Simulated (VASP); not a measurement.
# AlCo (P6/mmm) in VASP: notebook

The runs below take AlCo through single point, with PBE.

Program: VASP 6.6.1. These are calculated values, not measurements. Logs are shortened: lines on timing, memory, paths and dates and some standing lists are left out, and cuts for length are marked.

**1. The cell of the first run**

Symmetry: P6/mmm, No. 191, hexagonal system. The conventional cell has a = 5.123 Å, b = 5.123 Å, c = 3.819 Å, α = 90.00°, β = 90.00°, γ = 120.00°. Al (site symmetry mmm) has 6 Co at 2.42 to 2.56 Å and 4 Al at 2.56 Å within 3.2 Å. Within 3.6 Å of Co (site symmetry 6/mmm) lie 6 Al at 2.56 Å and 12 Co at 3.52 Å. Within 3.2 Å of Co (site symmetry -6m2) lie 6 Al at 2.42 Å and 3 Co at 2.96 Å.

**2. Single point, PBE**

The input, INCAR:

```
SYSTEM = AlCo
ALGO = Normal
EDIFF = 1E-6
ENCUT = 520
GGA = PE
ISIF = 2
ISMEAR = 0
LASPH = .True.
LCHARG = .False.
LREAL = .False.
LWAVE = .False.
NBANDS = 27
NELM = 80
PREC = Accurate
SIGMA = 0.1
```

The input, KPOINTS:

```
k-points
0
Gamma
  6 6 6
  0 0 0
```

The input, POSCAR:

```
AlCo
1.0
    5.1229643032      0.0000000000      0.0000000000
   -2.5614821516      4.4366172293      0.0000000000
    0.0000000000      0.0000000000      3.8185946416
Al Co
3 3
Direct
    0.5000000000      0.0000000000      0.0000000000
    0.5000000000      0.5000000000      0.0000000000
    0.0000000000      0.5000000000      0.0000000000
    0.0000000000      0.0000000000      0.0000000000
    0.3333333333      0.6666666667      0.5000000000
    0.6666666667      0.3333333333      0.5000000000
```

Potentials or basis: VASP PAW PBE potentials, release 64 (Al, Co).

Started as:

```sh
> cat potpaw_PBE.64/Al/POTCAR potpaw_PBE.64/Co/POTCAR > POTCAR
> mpirun -np 1 vasp_std > vasp.out
```

OUTCAR:

```text
SYSTEM = AlCo
   EDIFF = 1E-6
   ENCUT = 520
   GGA = PE
   ISIF = 2
   ISMEAR = 0
   LASPH = .True.
   LREAL = .False.
   NELM = 80
   PREC = Accurate

 ion  position               nearest neighbor table
   1  0.500  0.000  0.000-   5 2.42   6 2.42   5 2.42   6 2.42   4 2.56   4 2.56   2 2.56   2 2.56
                             3 2.56   3 2.56
   2  0.500  0.500  0.000-   5 2.42   6 2.42   5 2.42   6 2.42   3 2.56   3 2.56   4 2.56   1 2.56
                             1 2.56   4 2.56
   3  0.000  0.500  0.000-   5 2.42   6 2.42   5 2.42   6 2.42   2 2.56   2 2.56   4 2.56   4 2.56
                             1 2.56   1 2.56
   4  0.000  0.000  0.000-   1 2.56   1 2.56   3 2.56   3 2.56   2 2.56   2 2.56
   5  0.333  0.667  0.500-   3 2.42   3 2.42   1 2.42   1 2.42   2 2.42   2 2.42   6 2.96   6 2.96
                             6 2.96
   6  0.667  0.333  0.500-   3 2.42   3 2.42   1 2.42   1 2.42   2 2.42   2 2.42   5 2.96   5 2.96
                             5 2.96

  LATTYP: Found a hexagonal cell.
 ALAT       =     5.1229643032
 C/A-ratio  =     0.7453877122

  Lattice vectors:

 A1 = (   5.1229643032,   0.0000000000,   0.0000000000)
 A2 = (  -2.5614821516,   4.4366172293,   0.0000000000)
 A3 = (   0.0000000000,   0.0000000000,   3.8185946416)

Analysis of symmetry for initial positions (statically):
=====================================================================
 Subroutine PRICEL returns:
 Original cell was already a primitive cell.

 Routine SETGRP: Setting up the symmetry group for a
 hexagonal supercell.

 Subroutine GETGRP returns: Found 24 space group operations
 (whereof 24 operations were pure point group operations)
 out of a pool of 24 trial point group operations.

The static configuration has the point symmetry D_6h.

Analysis of symmetry for dynamics (positions and initial velocities):
=====================================================================
 Subroutine PRICEL returns:
 Original cell was already a primitive cell.

 Routine SETGRP: Setting up the symmetry group for a
 hexagonal supercell.

 Subroutine GETGRP returns: Found 24 space group operations
 (whereof 24 operations were pure point group operations)
 out of a pool of 24 trial point group operations.

The dynamic configuration has the point symmetry D_6h.

 Subroutine INISYM returns: Found 24 space group operations
 (whereof 24 operations are pure point group operations),
 and found     1 'primitive' translations

----------------------------------------------------------------------------------------

                                     Primitive cell

  volume of cell :      86.7914

  direct lattice vectors                    reciprocal lattice vectors
     5.122964303  0.000000000  0.000000000     0.195199486  0.112698476  0.000000000
    -2.561482152  4.436617229  0.000000000     0.000000000  0.225396952  0.000000000
     0.000000000  0.000000000  3.818594642     0.000000000  0.000000000  0.261876448

  length of vectors
     5.122964303  5.122964303  3.818594642     0.225396952  0.225396952  0.261876448

  position of ions in fractional coordinates (direct lattice)
     0.500000000  0.000000000  0.000000000
     0.500000000  0.500000000  0.000000000
     0.000000000  0.500000000  0.000000000
     0.000000000  0.000000000  0.000000000
     0.333333333  0.666666667  0.500000000
     0.666666667  0.333333333  0.500000000

  ion indices of the primitive-cell ions
   primitive index   ion index
                 1           1
                 2           2
                 3           3
                 4           4
                 5           5
                 6           6

----------------------------------------------------------------------------------------

 KPOINTS: k-points

Automatic generation of k-mesh.
 Grid dimensions read from file:
 generate k-points for:    6    6    6

 Generating k-lattice:

  Cartesian coordinates                     Fractional coordinates (reciprocal lattice)
     0.032533248  0.018783079  0.000000000     0.166666667  0.000000000  0.000000000
     0.000000000  0.037566159  0.000000000     0.000000000  0.166666667  0.000000000
     0.000000000  0.000000000  0.043646075     0.000000000  0.000000000  0.166666667

  Length of vectors
     0.037566159  0.037566159  0.043646075

  Shift w.r.t. Gamma in fractional coordinates (k-lattice)
     0.000000000  0.000000000  0.000000000

 Subroutine IBZKPT returns following result:
 ===========================================

 Found     28 irreducible k-points:

 Following reciprocal coordinates:
            Coordinates               Weight
  0.000000  0.000000  0.000000      1.000000
  0.166667  0.000000  0.000000      6.000000
  0.333333  0.000000  0.000000      6.000000
  0.500000  0.000000  0.000000      3.000000
  0.166667  0.166667  0.000000      6.000000
  0.333333  0.166667  0.000000     12.000000
[... 16 lines left out ...]
  0.166667  0.000000  0.500000      6.000000
  0.333333  0.000000  0.500000      6.000000
 [... further k-points ...]
   k-points           NKPTS =     28   k-points in BZ     NKDIM =     28   number of bands    NBANDS=     27
   number of dos      NEDOS =    301   number of ions     NIONS =      6
   total plane-waves  NPLWV =  44800
   dimension x,y,z NGX =    40 NGY =   40 NGZ =   28
   dimension x,y,z NGXF=    80 NGYF=   80 NGZF=   56
   ions per type =               3   3
   NGX,Y,Z   is equivalent  to a cutoff of  12.98, 12.98, 12.19 a.u.
   NGXF,Y,Z  is equivalent  to a cutoff of  25.96, 25.96, 24.38 a.u.
 SYSTEM =  AlCo
   PREC   = accura    normal or accurate (medium, high low for compatibility)
   ISTART =      0    job   : 0-new  1-cont  2-samecut
   ICHARG =      2    charge: 1-file 2-atom 10-const
   ISPIN  =      1    spin polarized calculation?
   LNONCOLLINEAR =      F non collinear calculations
   LSORBIT =      F    spin-orbit coupling
   LASPH  =      T    aspherical Exc in radial PAW
   ENCUT  =  520.0 eV  38.22 Ry    6.18 a.u.   9.53  9.53  7.10*2*pi/ulx,y,z
   NELM   =     80;   NELMIN=  2; NELMDL= -5     # of ELM steps
   EDIFF  = 0.1E-05   stopping-criterion for ELM
   LREAL  =      F    real-space projection
   EDIFFG = 0.1E-04   stopping-criterion for IOM
   NSW    =      0    number of steps for IOM
   IBRION =     -1    ionic relax: 0-MD 1-quasi-New 2-CG
   NFREE  =      0    steps in history (QN), initial steepest desc. (CG)
   ISIF   =      2    stress and relaxation
   ISYM   =      2    0-nonsym 1-usesym 2-fastsym
   POTIM  = 0.5000    time-step for ionic-motion
   TEBEG  =    0.0;   TEEND  =   0.0 temperature during run
   PSTRESS=    0.0 pullay stress
   NELECT =      36.0000    total number of electrons
   NUPDOWN=      -1.0000    fix difference up-down
   EMIN   =  10.00;   EMAX   =-10.00  energy-range for DOS
   EFERMI =   0.00;   METHOD = LEGACY
   ISMEAR =     0;   SIGMA  =   0.10  broadening in eV -4-tet -1-fermi 0-gaus
   EFERMI_NEDOS =   21; number of points for ismear=-14 and -15
   IALGO  =     38    algorithm
   IMIX   =      4    mixing-type and parameters
     AMIX     =   0.40;   BMIX     =  1.00
     AMIX_MAG =   1.60;   BMIX_MAG =  1.00
  volume/ion in A,a.u.               =      14.47        97.62
  Fermi-wavevector in a.u.,A,eV,Ry     =   1.220909  2.307184 20.281108  1.490619
  Thomas-Fermi vector in A             =   2.356110
   LORBIT       =      0    0 simple, 1 ext, 2 COOP (PROOUT), +10 PAW based schemes
   GGA     = PE    functional components
   LHFCALC =     F    Hartree Fock is set to
   AEXX    =    0.0000 exact exchange contribution
   IVDW    =     0    specifies the selected vdW correction
   LEPSILON=     F    determine dielectric tensor
   LRPA    =     F    only Hartree local field effects (RPA)
 non-spin polarized calculation
 Gauss-broadening in eV      SIGMA  =   0.10
  energy-cutoff  :      520.00
  volume of cell :       86.79
 maximum number of plane-waves:      2366
 NGX is ok and might be reduce to    40
   NGX = 19   NGY = 19   NGZ = 15

 number of electron      36.0000012 magnetization

 Free energy of the ion-electron system (eV)
  ---------------------------------------------------
  ext. energy  EPLUGINS =         0.00000000
  ---------------------------------------------------
  free energy    TOTEN  =       -30.94296672 eV

  energy without entropy =      -30.91939239  energy(sigma->0) =      -30.93117955

 E-fermi :   7.4942     XC(G=0): -11.0222

 val. band max:        7.4872097261   @ k =   0.1667   0.0000   0.0000
 cond. band min:       7.4994258370   @ k =   0.1667   0.0000   0.0000
 fundamental gap:      0.0122161109
 Fermi energy:         7.4941789725

 k-point     1 :       0.0000    0.0000    0.0000
  band No.  band energies     occupation
      1      -2.5134      2.00000
      2       2.3253      2.00000
      3       3.9814      2.00000
      4       3.9814      2.00000
      5       4.8429      2.00000
      6       4.8429      2.00000
[... 19 lines left out ...]
     26      15.9275      0.00000
     27      15.9275      0.00000

 k-point     2 :       0.1667    0.0000    0.0000
  band No.  band energies     occupation
      1      -2.3194      2.00000
      2       1.6524      2.00000
      3       3.8212      2.00000
      4       3.9109      2.00000
      5       4.6954      2.00000
      6       5.0397      2.00000
[... 19 lines left out ...]
     26      15.3286      0.00000
     27      15.5750      0.00000

 k-point     3 :       0.3333    0.0000    0.0000
  band No.  band energies     occupation
      1      -1.7654      2.00000
      2       0.4997      2.00000
      3       3.2137      2.00000
      4       3.5968      2.00000
      5       5.1944      2.00000
      6       5.3253      2.00000
[... 594 lines left out ...]
      1      -0.8839      2.00000
      2       2.1522      2.00000
      3       2.8342      2.00000
      4       3.6104      2.00000
      5       4.5208      2.00000
      6       5.0875      2.00000
[... 19 lines left out ...]
     26      11.7013      0.00000
     27      11.9891      0.00000

 k-point    24 :       0.3333    0.0000    0.5000
  band No.  band energies     occupation
      1      -0.3465      2.00000
      2       1.6984      2.00000
      3       2.6197      2.00000
      4       3.4229      2.00000
      5       4.1087      2.00000
      6       4.7795      2.00000
[... 19 lines left out ...]
     26      13.6251      0.00000
     27      13.8028      0.00000

 [... further k-points ...]

------------------------ aborting loop because EDIFF is reached ----------------------------------------

  FORCE on cell =-STRESS in cart. coord.  units (eV):
  Direction    XX          YY          ZZ          XY          YZ          ZX
  --------------------------------------------------------------------------------------
  -------------------------------------------------------------------------------------
  Total        0.1005728      0.1005728     -0.0804164      0.0000000     -0.0000000      0.0000000
  in kB        1.8565819      1.8565819     -1.4844937      0.0000000     -0.0000000      0.0000000
  external PRESSURE =       0.7428900 kB  Pullay stress =       0.0000000 kB

 VOLUME and BASIS-vectors are now :
 -----------------------------------------------------------------------------
  energy-cutoff  :      520.00
  volume of cell :       86.79
      direct lattice vectors                 reciprocal lattice vectors
     5.122964303  0.000000000  0.000000000     0.195199486  0.112698476  0.000000000
    -2.561482152  4.436617229  0.000000000     0.000000000  0.225396952  0.000000000
     0.000000000  0.000000000  3.818594642     0.000000000  0.000000000  0.261876448

 POSITION                                       TOTAL-FORCE (eV/Angst)
 -----------------------------------------------------------------------------------
      2.56148      0.00000      0.00000        -0.000000      0.000000      0.000000
      1.28074      2.21831      0.00000        -0.000000      0.000000      0.000000
     -1.28074      2.21831      0.00000        -0.000000      0.000000      0.000000
      0.00000      0.00000      0.00000        -0.000000      0.000000      0.000000
     -0.00000      2.95774      1.90930        -0.000000      0.000000     -0.000000
      2.56148      1.47887      1.90930         0.000000     -0.000000      0.000000
 -----------------------------------------------------------------------------------
    total drift:                               -0.000000      0.000000      0.000000

  FREE ENERGIE OF THE ION-ELECTRON SYSTEM (eV)
  ---------------------------------------------------
  free  energy   TOTEN  =       -30.9429667176 eV

  energy  without entropy=      -30.9193923864  energy(sigma->0) =      -30.93117955
```

Wall time 1.9 min (1 thread of AMD EPYC 7R13, shared host); peak memory 0.19 GiB.

Results:

```yaml
Free_energy: -30.9430 eV
Pressure: 0.1 GPa
Band_gap_on_the_k_mesh: zero (bands 18 and 19 overlap by 0.43 eV)
```

Stress tensor (GPa, compression positive):
```
 0.19  0.00  0.00
 0.00  0.19  0.00
 0.00  0.00 -0.15
```

Levels at points of the mesh, in eV from the Fermi level:
```csv
k point,band 15,band 16,band 17,band 18,band 19,band 20,band 21,band 22
"(0.00, 0.00, 0.00)",-0.52,-0.52,-0.39,0.32,0.32,0.72,0.84,0.88
"(0.50, 0.00, 0.00)",-0.72,-0.56,-0.33,-0.29,0.64,1.84,2.72,3.38
"(0.00, 0.00, 0.50)",-0.87,-0.50,-0.31,-0.31,0.79,0.79,1.75,1.85
"(0.50, 0.00, 0.50)",-0.79,-0.57,-0.55,-0.42,0.08,0.22,0.78,1.29
```

Caveat: the run has no spin polarisation. Spin polarisation is off, so any magnetic state and its effect on volume and gap are missing.

**3. Single point, PBE**

The input, INCAR:

```
  ALGO = Fast
  EDIFF = 1E-7
  ENCUT = 520
  GGA = PE
  ISIF = 2
  ISMEAR = 0
  LASPH = T
  LCHARG = F
  LREAL = F
  LWAVE = F
  NBANDS = 27
  NELM = 80
  PREC = Accurate
  SIGMA = 0.1
```

The input, KPOINTS:

```
k-points
0
Gamma
  12 12 10
```

Changes to POSCAR since step 2:

```diff
@@ -2,5 +2,5 @@
 1.0
-    5.1229643032      0.0000000000      0.0000000000
-   -2.5614821516      4.4366172293      0.0000000000
-    0.0000000000      0.0000000000      3.8185946416
+    5.1259579899      0.0000000000      0.0000000000
+   -2.5629789949      4.4392098379      0.0000000000
+    0.0000000000      0.0000000000      3.8151564778
 Al Co
```

Potentials or basis: VASP PAW PBE potentials, release 64 (Al, Co).

Started as:

```sh
> cat potpaw_PBE.64/Al/POTCAR potpaw_PBE.64/Co/POTCAR > POTCAR
> mpirun -np 1 vasp_std > vasp.out
```

Run time: 10 min. Hardware: 1 thread of AMD EPYC 7R13, shared host; peak memory 0.33 GiB.

The run converged. Its results:

```
Free energy            : -30.9339 eV
Pressure               : 0.1 GPa
Band gap on the k mesh : zero (bands 18 and 19 overlap by 0.48 eV)
```

Stress tensor (GPa, compression positive):
```
 0.16  0.00  0.00
 0.00  0.16  0.00
 0.00  0.00 -0.07
```

Levels at points of the mesh, in eV from the Fermi level:
| k point | band 14 | band 15 | band 16 | band 17 | band 18 | band 19 | band 20 | band 21 | band 22 | band 23 |
| --- | --- | --- | --- | --- | --- | --- | --- | --- | --- | --- |
| (0.00, 0.00, 0.00) | -0.96 | -0.51 | -0.51 | -0.37 | 0.33 | 0.33 | 0.72 | 0.84 | 0.88 | 0.88 |
| (0.50, 0.00, 0.00) | -0.86 | -0.71 | -0.55 | -0.33 | -0.28 | 0.64 | 1.85 | 2.73 | 3.38 | 4.23 |
| (0.00, 0.00, 0.50) | -0.86 | -0.86 | -0.49 | -0.30 | -0.30 | 0.80 | 0.80 | 1.76 | 1.86 | 1.86 |
| (0.50, 0.00, 0.50) | -0.97 | -0.78 | -0.56 | -0.55 | -0.41 | 0.09 | 0.23 | 0.79 | 1.30 | 2.77 |

Caveat: the run has no spin polarisation. Spin polarisation is off, so any magnetic state and its effect on volume and gap are missing.
